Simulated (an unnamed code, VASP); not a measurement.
**CsI in VASP and in the unnamed code**

```
CELL_PARAMETERS angstrom
0.00000 4.37102 4.37102
4.37102 0.00000 4.37102
4.37102 4.37102 0.00000
ATOMIC_POSITIONS crystal
Cs 0.00000 0.00000 0.00000
I 0.25000 0.25000 0.25000
```

Alike in both runs: task single point; functional PBE; k mesh 4 × 4 × 4; no spin polarisation.

|  | VASP | unnamed code |
| --- | --- | --- |
| version | VASP 6.6.1 | unnamed code |
| potentials or method | VASP PAW PBE potentials, release 64 (Cs_sv, I) | plane waves, PAW |
| plane-wave cutoff (eV) | 500 | 420 |
| occupations | gaussian, width 0.01 eV | fixed |
| valence electrons in the cell | 16 | 26 |

```tsv
	VASP	unnamed code	unnamed code less VASP
gap on the k mesh at the Fermi level (eV)	3.72	3.72	+0.003
pressure (GPa)	0.0	0.0	-0.01
```

VASP's potentials hold 16 valence electrons a cell and the unnamed code's 26, so a difference there can come from the potentials and not from the codes.

Spin-orbit coupling is off throughout.

Time and hardware:

- unnamed code: 1.1 s of wall time on 4 threads (processor not recorded), started by `dft run input.yaml --threads 4 --pin off --max-ram 3686MiB --backend cpu --events-out ev --progress --plain --runs-dir out`.

Each run was timed once on a shared host, so it is rough. A time includes anything else that the run computed. The unnamed code was a development build.
